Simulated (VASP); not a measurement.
Wanted: the native input for a VASP 6.6.1 run.

- Task: single point
- Functional: PBEsol
- Dispersion: D3(BJ)
- Potentials or basis: VASP PAW PBE potentials, release 64 (S, W_sv, Se)
- Cutoff: 400 eV
- k mesh: 12 × 12 × 1
- Occupations: gaussian, width 0.04 eV
- Spin: no spin polarisation
- Dipole correction: yes
- Further INCAR settings: ALGO = Normal; EDIFF = 1e-06; NBANDS = 20; NELMDL = -8

The structure of WSeS (v_hb.b) lies in POSCAR:

```
WSeS
1.0
    3.1813366472      0.0000000000      0.0000000000
   -1.5906683236      2.7551183544      0.0000000000
    0.0000000000      0.0000000000     24.5200000000
S W Se
1 1 1
Direct
    0.3333333333      0.6666666667      0.5541907881
    0.6666666667      0.3333333333      0.6168425375
    0.3333333333      0.6666666667      0.6866756865
```

These files were run (other wordings do the same):

INCAR

```
ALGO = Normal
DIPOL = 0.5 0.5 0.619
EDIFF = 1E-6
ENCUT = 400
GGA = PS
GGA_COMPAT = F
IDIPOL = 3
ISIF = 2
ISMEAR = 0
IVDW = 12
LASPH = T
LCHARG = F
LDIPOL = T
LREAL = F
LWAVE = F
NBANDS = 20
NELM = 120
NELMDL = -8
PREC = Accurate
SIGMA = 0.04
```

KPOINTS

```
k-points
0
Gamma
  12 12 1
```

Potentials or basis: VASP PAW PBE potentials, release 64 (S, W_sv, Se).

Command:

```console
$ cat potpaw_PBE.64/S/POTCAR potpaw_PBE.64/W_sv/POTCAR potpaw_PBE.64/Se/POTCAR > POTCAR
$ mpirun -np 1 vasp_std > vasp.out
```

It gave:

```json
{
 "Largest force": "0.097 eV/Å",
 "Band gap on the k mesh": "1.80 eV, indirect (least direct gap 1.94 eV)",
 "Dispersion energy per atom": "-0.273 eV"
}
```

Caveat: the PAW data sets were made with another functional, which shifts forces and pressure a little; spin-orbit coupling is left out, which moves the levels of the heavy elements.

It took 3.2 min on 1 thread of Intel Xeon 8259CL (shared host), peak memory 0.32 GiB.
